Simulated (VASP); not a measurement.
# Os: single point with PBE

Os:

```xyz
1
Lattice="2.5581 0.0000 0.0000 0.0000 2.5581 0.0000 0.0000 0.0000 2.4891" Properties=species:S:1:pos:R:3 pbc="T T T"
Os    0.0000    0.0000    0.0000
```

The cell was generated, and may not be a known phase.

```
Program             : VASP 6.6.1
Task                : single point
Functional          : PBE
Potentials or basis : VASP PAW PBE potentials, release 64 (Os)
Cutoff              : 600 eV
k mesh              : 6 × 6 × 8
Occupations         : gaussian, width 0.1 eV
Spin                : no spin polarisation
```

```json
{"Pressure": "8.2 GPa", "Band gap on the k mesh": "zero (bands 4 and 5 overlap by 5.78 eV)"}
```

Stress tensor (GPa, compression positive):
```
11.43  0.00  0.00
 0.00 11.43  0.00
 0.00  0.00  1.65
```

Levels at points of the mesh, in eV from the Fermi level:
```csv
k point,band 1,band 2,band 3,band 4,band 5,band 6,band 7,band 8
"(0.00, 0.00, 0.00)",-9.71,-6.28,-6.18,2.07,2.41,2.41,15.24,15.24
"(0.50, 0.00, 0.00)",-6.56,-5.44,-1.38,-1.18,-0.70,2.73,6.90,15.76
"(0.50, 0.50, 0.00)",-6.88,-5.00,-0.11,-0.11,4.26,4.26,4.45,12.52
"(0.00, 0.00, 0.50)",-6.24,-5.19,-1.36,-1.36,-1.05,2.49,8.02,15.40
"(0.50, 0.00, 0.50)",-7.01,-4.59,-0.74,-0.43,4.59,4.66,4.90,13.32
"(0.50, 0.50, 0.50)",-5.61,-5.61,-5.25,4.74,5.27,8.36,11.26,11.26
```

Wall time 6.5 s on 1 thread of Intel Xeon 8481C, on a shared host, peak memory 0.13 GiB.

Caveat: the k points lie up to 0.41 Å⁻¹ apart, too coarse for converged energies and pressures of a metal; spin-orbit coupling is left out, which moves the levels of the heavy elements.
